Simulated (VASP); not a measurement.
Wanted: the native input for a VASP 6.6.1 run.

```yaml
Task: single point
Functional: PBE
Potentials_or_basis: VASP PAW PBE potentials, release 64 (S, Mo_sv)
Cutoff: 400 eV
k_mesh: 10 × 10 × 1
Occupations: fermi-dirac, width 0.05 eV
Spin: no spin polarisation
Dipole_correction: yes
Further_INCAR_settings: ALGO = Normal; EDIFF = 1e-06; NBANDS = 35; NELMDL = -8
```

The structure of MoS2 lies in POSCAR:

```
MoS2
1.0
    3.1630007135      0.0000000000      0.0000000000
   -1.5815003568      2.7392389701      0.0000000000
    0.0000000000      0.0000000000     24.1268233650
S Mo
4 2
Direct
    0.3333333333      0.6666666667      0.3108573345
    0.3333333333      0.6666666667      0.4353450600
    0.0000000000      0.0000000000      0.6057382171
    0.0000000000      0.0000000000      0.7358893322
    0.6666666667      0.3333333333      0.3731138871
    0.3333333333      0.6666666667      0.6708164477
```

The input as run:

INCAR

```
SYSTEM = MoS2
ALGO = Normal
DIPOL = 0.5 0.5 0.522
EDIFF = 1E-6
ENCUT = 400
GGA = PE
GGA_COMPAT = .FALSE.
IDIPOL = 3
ISIF = 2
ISMEAR = -1
LASPH = .TRUE.
LCHARG = .FALSE.
LDIPOL = .TRUE.
LREAL = .FALSE.
LWAVE = .FALSE.
NBANDS = 35
NELM = 120
NELMDL = -8
PREC = Accurate
SIGMA = 0.05
```

KPOINTS

```
k-points
0
G
  10 10 1
  0 0 0
```

Potentials or basis: VASP PAW PBE potentials, release 64 (S, Mo_sv).

Command:

```bash
$ cat potpaw_PBE.64/S/POTCAR potpaw_PBE.64/Mo_sv/POTCAR > POTCAR
$ mpirun -np 1 vasp_std > vasp.out
```

Results of the run:

```
Largest force          : 1.380 eV/Å
Band gap on the k mesh : 1.46 eV (least direct gap 1.78 eV)
```

Run time: 3 min on 1 thread of Intel Xeon 8481C, on a shared host, peak memory 0.3 GiB.
